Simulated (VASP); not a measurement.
Set up this calculation in VASP 6.6.1, as the native input.

```yaml
Task: single point
Functional: PBE
Potentials_or_basis: VASP PAW PBE potentials, release 64 (Ga_d, N)
Cutoff: 520 eV
k_mesh: 12 × 12 × 12
Occupations: gaussian, width 0.05 eV
Spin: no spin polarisation
Dipole_correction: no
Further_INCAR_settings: ALGO = Normal; EDIFF = 1e-07; NBANDS = 16
```

The structure of GaN lies in POSCAR:

```
GaN
1.0
    1.1924030783      2.9810076958      2.9810076958
    2.9810076958      1.1924030783      2.9810076958
    2.9810076958      2.9810076958      1.1924030783
Ga N
1 1
Direct
    0.0000000000      0.0000000000      0.0000000000
    0.7500000000      0.7500000000      0.7500000000
```

This cell differs from its parent crystal: ratio of the length along [111] to the lengths across it x 2.0, volume and fractional coordinates fixed.

These files were run (other wordings do the same):

INCAR

```
SYSTEM = GaN
PREC = Accurate
ENCUT = 520
EDIFF = 1E-7
ISMEAR = 0
SIGMA = 0.05
LREAL = .FALSE.
LASPH = .TRUE.
NELM = 60
ALGO = Normal
ISIF = 2
LWAVE = .FALSE.
LCHARG = .FALSE.
GGA = PE
NBANDS = 16
```

KPOINTS

```
regular mesh
0
G
  12 12 12
  0 0 0
```

Potentials or basis: VASP PAW PBE potentials, release 64 (Ga_d, N).

Launch:

```console
$ cat potpaw_PBE.64/Ga_d/POTCAR potpaw_PBE.64/N/POTCAR > POTCAR
$ mpirun -np 1 vasp_std > vasp.out
```

Results of the run:

The pressure is 70.1 GPa. The largest force is 2.901 eV/Å and the band gap on the k mesh is zero (band 9 reaches 7.08 eV, above the bottom of band 10 at 5.20 eV).

Caveat: forces of over 1 eV/Å act on the atoms, so gaps and moduli don't describe the material at rest.

Run time: 65 s on 1 thread of Intel(R) Xeon(R) 6975P-C (Granite Rapids), on a shared host, peak memory 0.24 GiB.
